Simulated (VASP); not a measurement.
# TlBr (Pm-3m) in VASP: notebook

Runs on TlBr. Level: PBEsol. Tasks: single point.

All numbers are computed with VASP 6.6.1; they aren't measurements. Logs are shortened: lines on timing, memory, paths and dates and some standing lists are left out, and cuts for length are marked.

## (1) The cell of the first run

The structure is cubic, space group Pm-3m (No. 221). The conventional cell has a = 3.926 Å, b = 3.926 Å, c = 3.926 Å, α = 90.00°, β = 90.00°, γ = 90.00°. Within 4.5 Å of Tl (site symmetry m-3m) lie 8 Br at 3.40 Å and 6 Tl at 3.93 Å. Within 4.5 Å of Br (site symmetry m-3m) lie 8 Tl at 3.40 Å and 6 Br at 3.93 Å.

## (2) Single point, PBEsol (volume scaled by 0.96)

INCAR

```
  ALGO = Normal
  EDIFF = 1E-6
  ENCUT = 500
  GGA = PS
  GGA_COMPAT = F
  ISIF = 2
  ISMEAR = -1
  LASPH = T
  LCHARG = T
  LELF = T
  LREAL = F
  LVHAR = T
  LWAVE = F
  NBANDS = 17
  NELM = 120
  PREC = Accurate
  SIGMA = 0.05
```

KPOINTS

```
k-points
0
Gamma
  7 7 7
```

POSCAR

```
TlBr
1.0
    3.9262096223      0.0000000000      0.0000000000
    0.0000000000      3.9262096223      0.0000000000
    0.0000000000      0.0000000000      3.9262096223
Tl Br
1 1
Direct
    0.0000000000      0.0000000000      0.0000000000
    0.5000000000      0.5000000000      0.5000000000
```

Potentials or basis: VASP PAW PBE potentials, release 64 (Tl_d, Br).

Launch:

```console
$ cat potpaw_PBE.64/Tl_d/POTCAR potpaw_PBE.64/Br/POTCAR > POTCAR
$ mpirun -np 1 vasp_std > vasp.out
```

OUTCAR:

```text
EDIFF = 1E-6
   ENCUT = 500
   GGA = PS
   ISIF = 2
   ISMEAR = -1
   LASPH = T
   LREAL = F
   NELM = 120
   PREC = Accurate

 ion  position               nearest neighbor table
   1  0.000  0.000  0.000-   2 3.40   2 3.40   2 3.40   2 3.40   2 3.40   2 3.40   2 3.40   2 3.40

   2  0.500  0.500  0.500-   1 3.40   1 3.40   1 3.40   1 3.40   1 3.40   1 3.40   1 3.40   1 3.40

  LATTYP: Found a simple cubic cell.
 ALAT       =     3.9262096223

  Lattice vectors:

 A1 = (   3.9262096223,   0.0000000000,   0.0000000000)
 A2 = (   0.0000000000,   3.9262096223,   0.0000000000)
 A3 = (   0.0000000000,   0.0000000000,   3.9262096223)

Analysis of symmetry for initial positions (statically):
=====================================================================
 Subroutine PRICEL returns:
 Original cell was already a primitive cell.

 Routine SETGRP: Setting up the symmetry group for a
 simple cubic supercell.

 Subroutine GETGRP returns: Found 48 space group operations
 (whereof 48 operations were pure point group operations)
 out of a pool of 48 trial point group operations.

The static configuration has the point symmetry O_h .

Analysis of symmetry for dynamics (positions and initial velocities):
=====================================================================
 Subroutine PRICEL returns:
 Original cell was already a primitive cell.

 Routine SETGRP: Setting up the symmetry group for a
 simple cubic supercell.

 Subroutine GETGRP returns: Found 48 space group operations
 (whereof 48 operations were pure point group operations)
 out of a pool of 48 trial point group operations.

The dynamic configuration has the point symmetry O_h .

 Subroutine INISYM returns: Found 48 space group operations
 (whereof 48 operations are pure point group operations),
 and found     1 'primitive' translations

----------------------------------------------------------------------------------------

                                     Primitive cell

  volume of cell :      60.5230

  direct lattice vectors                    reciprocal lattice vectors
     3.926209622  0.000000000  0.000000000     0.254698576  0.000000000  0.000000000
     0.000000000  3.926209622  0.000000000     0.000000000  0.254698576  0.000000000
     0.000000000  0.000000000  3.926209622     0.000000000  0.000000000  0.254698576

  length of vectors
     3.926209622  3.926209622  3.926209622     0.254698576  0.254698576  0.254698576

  position of ions in fractional coordinates (direct lattice)
     0.000000000  0.000000000  0.000000000
     0.500000000  0.500000000  0.500000000

  ion indices of the primitive-cell ions
   primitive index   ion index
                 1           1
                 2           2

----------------------------------------------------------------------------------------

 KPOINTS: k-points

Automatic generation of k-mesh.
 Grid dimensions read from file:
 generate k-points for:    7    7    7

 Generating k-lattice:

  Cartesian coordinates                     Fractional coordinates (reciprocal lattice)
     0.036385511  0.000000000  0.000000000     0.142857143  0.000000000  0.000000000
     0.000000000  0.036385511  0.000000000     0.000000000  0.142857143  0.000000000
     0.000000000  0.000000000  0.036385511     0.000000000  0.000000000  0.142857143

  Length of vectors
     0.036385511  0.036385511  0.036385511

  Shift w.r.t. Gamma in fractional coordinates (k-lattice)
     0.000000000  0.000000000  0.000000000

 Subroutine IBZKPT returns following result:
 ===========================================

 Found     20 irreducible k-points:

 Following reciprocal coordinates:
            Coordinates               Weight
  0.000000  0.000000  0.000000      1.000000
  0.142857  0.000000  0.000000      6.000000
  0.285714  0.000000  0.000000      6.000000
  0.428571  0.000000  0.000000      6.000000
  0.142857  0.142857  0.000000     12.000000
  0.285714  0.142857  0.000000     24.000000
[... 12 lines left out ...]
  0.428571  0.428571  0.285714     24.000000
  0.428571  0.428571  0.428571      8.000000
   k-points           NKPTS =     20   k-points in BZ     NKDIM =     20   number of bands    NBANDS=     17
   number of dos      NEDOS =    301   number of ions     NIONS =      2
   total plane-waves  NPLWV =  27000
   dimension x,y,z NGX =    30 NGY =   30 NGZ =   30
   dimension x,y,z NGXF=    60 NGYF=   60 NGZF=   60
   ions per type =               1   1
   NGX,Y,Z   is equivalent  to a cutoff of  12.70, 12.70, 12.70 a.u.
   NGXF,Y,Z  is equivalent  to a cutoff of  25.41, 25.41, 25.41 a.u.
 SYSTEM =  unknown system
   PREC   = accura    normal or accurate (medium, high low for compatibility)
   ISTART =      0    job   : 0-new  1-cont  2-samecut
   ICHARG =      2    charge: 1-file 2-atom 10-const
   ISPIN  =      1    spin polarized calculation?
   LNONCOLLINEAR =      F non collinear calculations
   LSORBIT =      F    spin-orbit coupling
   LASPH  =      T    aspherical Exc in radial PAW
   ENCUT  =  500.0 eV  36.75 Ry    6.06 a.u.   7.16  7.16  7.16*2*pi/ulx,y,z
   NELM   =    120;   NELMIN=  2; NELMDL= -5     # of ELM steps
   EDIFF  = 0.1E-05   stopping-criterion for ELM
   LREAL  =      F    real-space projection
   EDIFFG = 0.1E-04   stopping-criterion for IOM
   NSW    =      0    number of steps for IOM
   IBRION =     -1    ionic relax: 0-MD 1-quasi-New 2-CG
   NFREE  =      0    steps in history (QN), initial steepest desc. (CG)
   ISIF   =      2    stress and relaxation
   ISYM   =      2    0-nonsym 1-usesym 2-fastsym
   POTIM  = 0.5000    time-step for ionic-motion
   TEBEG  =    0.0;   TEEND  =   0.0 temperature during run
   PSTRESS=    0.0 pullay stress
   NELECT =      20.0000    total number of electrons
   NUPDOWN=      -1.0000    fix difference up-down
   EMIN   =  10.00;   EMAX   =-10.00  energy-range for DOS
   EFERMI =   0.00;   METHOD = LEGACY
   ISMEAR =    -1;   SIGMA  =   0.05  broadening in eV -4-tet -1-fermi 0-gaus
   EFERMI_NEDOS =   21; number of points for ismear=-14 and -15
   IALGO  =     38    algorithm
   IMIX   =      4    mixing-type and parameters
     AMIX     =   0.40;   BMIX     =  1.00
     AMIX_MAG =   1.60;   BMIX_MAG =  1.00
  volume/ion in A,a.u.               =      30.26       204.21
  Fermi-wavevector in a.u.,A,eV,Ry     =   1.131822  2.138833 17.429340  1.281020
  Thomas-Fermi vector in A             =   2.268522
   LORBIT       =      0    0 simple, 1 ext, 2 COOP (PROOUT), +10 PAW based schemes
   GGA     = PS    functional components
   LHFCALC =     F    Hartree Fock is set to
   AEXX    =    0.0000 exact exchange contribution
   IVDW    =     0    specifies the selected vdW correction
   LEPSILON=     F    determine dielectric tensor
   LRPA    =     F    only Hartree local field effects (RPA)
 non-spin polarized calculation
  energy-cutoff  :      500.00
  volume of cell :       60.52
 maximum number of plane-waves:      1551
 NGX is ok and might be reduce to    30
   NGX = 15   NGY = 15   NGZ = 15

 number of electron      19.9999998 magnetization

 Free energy of the ion-electron system (eV)
  ---------------------------------------------------
  ext. energy  EPLUGINS =         0.00000000
  ---------------------------------------------------
  free energy    TOTEN  =        -6.03138739 eV

  energy without entropy =       -6.03138739  energy(sigma->0) =       -6.03138739

 E-fermi :   3.5452     XC(G=0):  -9.3779

 val. band max:        2.5002540495   @ k =   0.4286   0.0000   0.0000
 cond. band min:       4.6350421305   @ k =   0.4286   0.0000   0.0000
 fundamental gap:      2.1347880809
 Fermi energy:         3.5451888070

 k-point     1 :       0.0000    0.0000    0.0000
  band No.  band energies     occupation
      1     -11.3087      2.00000
      2      -7.4507      2.00000
      3      -7.4507      2.00000
      4      -7.2487      2.00000
      5      -7.2487      2.00000
      6      -7.2487      2.00000
[... 9 lines left out ...]
     16      14.0885      0.00000
     17      16.1576      0.00000

 k-point     2 :       0.1429    0.0000    0.0000
  band No.  band energies     occupation
      1     -11.2599      2.00000
      2      -7.4482      2.00000
      3      -7.4223      2.00000
      4      -7.2625      2.00000
      5      -7.2625      2.00000
      6      -7.2475      2.00000
[... 9 lines left out ...]
     16      15.2009      0.00000
     17      15.8338      0.00000

 k-point     3 :       0.2857    0.0000    0.0000
  band No.  band energies     occupation
      1     -11.1453      2.00000
      2      -7.4428      2.00000
      3      -7.3609      2.00000
      4      -7.2933      2.00000
      5      -7.2933      2.00000
      6      -7.2447      2.00000
[... 9 lines left out ...]
     16      14.2648      0.00000
     17      16.0502      0.00000

 k-point     4 :       0.4286    0.0000    0.0000
  band No.  band energies     occupation
      1     -11.0477      2.00000
      2      -7.4384      2.00000
      3      -7.3175      2.00000
      4      -7.3175      2.00000
      5      -7.3146      2.00000
      6      -7.2425      2.00000
[... 9 lines left out ...]
     16      15.1744      0.00000
     17      16.1997      0.00000
[... 263 lines left out ...]
      1     -10.8568      2.00000
      2      -7.3716      2.00000
      3      -7.3381      2.00000
      4      -7.2868      2.00000
      5      -7.2840      2.00000
      6      -7.2313      2.00000
[... 9 lines left out ...]
     16      13.9565      0.00000
     17      17.4425      0.00000

 k-point    19 :       0.4286    0.4286    0.2857
  band No.  band energies     occupation
      1     -10.7941      2.00000
      2      -7.3764      2.00000
      3      -7.3661      2.00000
      4      -7.3215      2.00000
      5      -7.2579      2.00000
      6      -7.1970      2.00000
[... 9 lines left out ...]
     16      14.5476      0.00000
     17      17.9776      0.00000

 k-point    20 :       0.4286    0.4286    0.4286
  band No.  band energies     occupation
      1     -10.7211      2.00000
      2      -7.4026      2.00000
      3      -7.4026      2.00000
      4      -7.3769      2.00000
      5      -7.1955      2.00000
      6      -7.1955      2.00000
[... 9 lines left out ...]
     16      15.1083      0.00000
     17      19.2966      0.00000

------------------------ aborting loop because EDIFF is reached ----------------------------------------

  FORCE on cell =-STRESS in cart. coord.  units (eV):
  Direction    XX          YY          ZZ          XY          YZ          ZX
  --------------------------------------------------------------------------------------
  -------------------------------------------------------------------------------------
  Total       -0.1019997     -0.1019997     -0.1019997      0.0000000     -0.0000000      0.0000000
  in kB       -2.7001565     -2.7001565     -2.7001565      0.0000000     -0.0000000      0.0000000
  external PRESSURE =      -2.7001565 kB  Pullay stress =       0.0000000 kB

 VOLUME and BASIS-vectors are now :
 -----------------------------------------------------------------------------
  energy-cutoff  :      500.00
  volume of cell :       60.52
      direct lattice vectors                 reciprocal lattice vectors
     3.926209622  0.000000000  0.000000000     0.254698576  0.000000000  0.000000000
     0.000000000  3.926209622  0.000000000     0.000000000  0.254698576  0.000000000
     0.000000000  0.000000000  3.926209622     0.000000000  0.000000000  0.254698576

 POSITION                                       TOTAL-FORCE (eV/Angst)
 -----------------------------------------------------------------------------------
      0.00000      0.00000      0.00000         0.000000      0.000000      0.000000
      1.96310      1.96310      1.96310         0.000000      0.000000      0.000000
 -----------------------------------------------------------------------------------
    total drift:                                0.000000     -0.000000     -0.000000

  FREE ENERGIE OF THE ION-ELECTRON SYSTEM (eV)
  ---------------------------------------------------
  free  energy   TOTEN  =        -6.0313873897 eV

  energy  without entropy=       -6.0313873896  energy(sigma->0) =       -6.03138739
```

Run time: 20 s. Hardware: 1 thread of Intel Xeon 8259CL, shared host; peak memory 0.18 GiB.

Results:

```
Free energy            : -6.0314 eV
Pressure               : -0.3 GPa
Band gap on the k mesh : 2.13 eV, direct
```

Caveat: the PAW data sets were made with another functional, which shifts forces and pressure a little; spin-orbit coupling is left out, which moves the levels of the heavy elements.

## (3) Single point, PBEsol (volume scaled by 0.98)

INCAR

```
ALGO     = Normal         # electronic algorithm
EDIFF    = 1E-6           # SCF threshold, eV
ENCUT    = 500            # plane-wave cutoff, eV
GGA      = PS             # functional
GGA_COMPAT= F            
ISIF     = 2              # what is computed and relaxed
ISMEAR   = -1             # smearing method
LASPH    = T              # aspherical terms in the spheres
LCHARG   = F              # write CHGCAR
LREAL    = F              # projectors in reciprocal space
LWAVE    = F              # write WAVECAR
NBANDS   = 17             # bands
NELM     = 120            # most SCF steps
PREC     = Accurate       # precision mode
SIGMA    = 0.05           # smearing width, eV
```

KPOINTS is that of step 2.

POSCAR

```
TlBr
1.0
    3.9532877857      0.0000000000      0.0000000000
    0.0000000000      3.9532877857      0.0000000000
    0.0000000000      0.0000000000      3.9532877857
Tl Br
1 1
Direct
    0.0000000000      0.0000000000      0.0000000000
    0.5000000000      0.5000000000      0.5000000000
```

Potentials or basis: VASP PAW PBE potentials, release 64 (Tl_d, Br).

Launch:

```console
$ cat potpaw_PBE.64/Tl_d/POTCAR potpaw_PBE.64/Br/POTCAR > POTCAR
$ mpirun -np 1 vasp_std > vasp.out
```

Run time: 20 s. Hardware: 1 thread of Intel Xeon 8259CL, shared host; peak memory 0.18 GiB.

The run converged. Its results:

```yaml
Free_energy: -6.0276 eV
Pressure: -0.8 GPa
Band_gap_on_the_k_mesh: 2.16 eV, direct
```

Levels at points of the mesh, in eV from the valence-band top:
| k point | band 8 | band 9 | band 10 | band 11 | band 12 | band 13 |
| --- | --- | --- | --- | --- | --- | --- |
| (0.00, 0.00, 0.00) | -1.22 | -1.22 | -1.22 | 7.00 | 7.00 | 7.43 |

Caveat: the PAW data sets were made with another functional, which shifts forces and pressure a little; spin-orbit coupling is left out, which moves the levels of the heavy elements. A k mesh can miss the band edges.

## (4) Single point, PBEsol (volume scaled by 1.04)

INCAR

```
PREC = Accurate ; ENCUT = 500
EDIFF = 1E-6 ; ISMEAR = -1
SIGMA = 0.05 ; LREAL = F
LASPH = T ; NELM = 120
ALGO = Normal ; ISIF = 2
LWAVE = F ; LCHARG = T
GGA = PS ; LELF = T
LVHAR = T ; NBANDS = 17
GGA_COMPAT = F
```

KPOINTS

```
Automatic mesh
0
Gamma
  7 7 7
```

POSCAR

```
TlBr
1.0
    4.0323744272      0.0000000000      0.0000000000
    0.0000000000      4.0323744272      0.0000000000
    0.0000000000      0.0000000000      4.0323744272
Tl Br
1 1
Direct
    0.0000000000      0.0000000000      0.0000000000
    0.5000000000      0.5000000000      0.5000000000
```

Launch:

```console
$ cat potpaw_PBE.64/Tl_d/POTCAR potpaw_PBE.64/Br/POTCAR > POTCAR
$ mpirun -np 1 vasp_std > vasp.out
```

It took 21 s on 1 thread of Intel Xeon 8259CL, shared host; peak memory 0.18 GiB.

The run converged. Its results:

```yaml
Free_energy: -5.9958 eV
Pressure: -1.9 GPa
Band_gap_on_the_k_mesh: 2.25 eV, direct
```

Levels at points of the mesh, in eV from the valence-band top:
```
           k point  band 8  band 9  band 10  band 11  band 12  band 13
(0.00, 0.00, 0.00)   -0.99   -0.99    -0.99     7.13     7.13     7.19
```

Caveat: the PAW data sets were made with another functional, which shifts forces and pressure a little; spin-orbit coupling is left out, which moves the levels of the heavy elements. A k mesh can miss the band edges.

## (5) Summary

| cell | gap on the mesh (eV) | pressure (GPa) |
| --- | --- | --- |
| a = 3.926 Å, 2 atoms | 2.13 | -0.3 |
| a = 3.953 Å, 2 atoms | 2.16 | -0.8 |
| a = 4.032 Å, 2 atoms | 2.25 | -1.9 |

Alike in all rows: task single point; level PBEsol; potentials or basis VASP PAW PBE potentials, release 64 (Tl_d, Br); no spin polarisation; k mesh 7 × 7 × 7; cutoff (eV) 500; smearing fermi-dirac 0.05 eV.

Caveats: the PAW data sets were made with another functional, which shifts forces and pressure a little; spin-orbit coupling is left out, which moves the levels of the heavy elements.

Absolute energies hang on the potentials; compare differences alone.
